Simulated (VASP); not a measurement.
Here is a VASP 6.6.1 calculation.

Contents of INCAR:

```
  PREC = Accurate
  ENCUT = 600
  EDIFF = 1E-6
  ISMEAR = -1
  SIGMA = 0.08
  LREAL = F
  LASPH = T
  NELM = 60
  ALGO = Normal
  ISIF = 3
  LWAVE = F
  LCHARG = F
  GGA = PS
  IBRION = 2
  NSW = 32
  EDIFFG = -0.005
  PSTRESS = 170.0
```

File KPOINTS:

```
Automatic mesh
0
Gamma
  14 14 8
```

Contents of POSCAR:

```
La
1.0
    3.1835402898      0.0000000000      0.0000000000
   -1.5917701449      2.7570267650      0.0000000000
    0.0000000000      0.0000000000      5.3574219627
La
2
Direct
    0.3333333333      0.6666666667      0.2500000000
    0.6666666667      0.3333333333      0.7500000000
```

Potentials or basis: VASP PAW PBE potentials, release 64 (La).

Launch:

```console
$ cat potpaw_PBE.64/La/POTCAR > POTCAR
$ mpirun -np 1 vasp_std > vasp.out
```

Problem. Predict the band gap on the k mesh.

Solution. Zero (bands 11 and 12 overlap by 2.60 eV).

Problem. Predict the relaxed volume.

Solution. 23.61 Å³/atom.

Problem. Estimate the space group after relaxing (to 0.1 Å).

Solution. P6_3/mmc (No. 194).

The path:
| step | energy change (eV) | largest force (eV/Å) | pressure (GPa) | volume (Å³) |
| --- | --- | --- | --- | --- |
| 1 | 0.0000 | 0.0000 | 17.33 | 47.02 |
| 2 | -0.0349 | 0.0000 | 16.78 | 47.35 |
| 3 | -0.0211 | 0.0000 | 17.00 | 47.22 |

Caveat: the cell is relaxed towards a set pressure, so the run minimises the enthalpy, not the energy; the PAW data sets were made with another functional, which shifts forces and pressure a little; spin-orbit coupling is left out, which moves the levels of the heavy elements.

The PBEsol cell relaxation behind this (2 atoms in its input) took 7 min of wall time on one MPI rank of Intel Xeon Platinum 8375C (Ice Lake). The host was shared with other jobs.
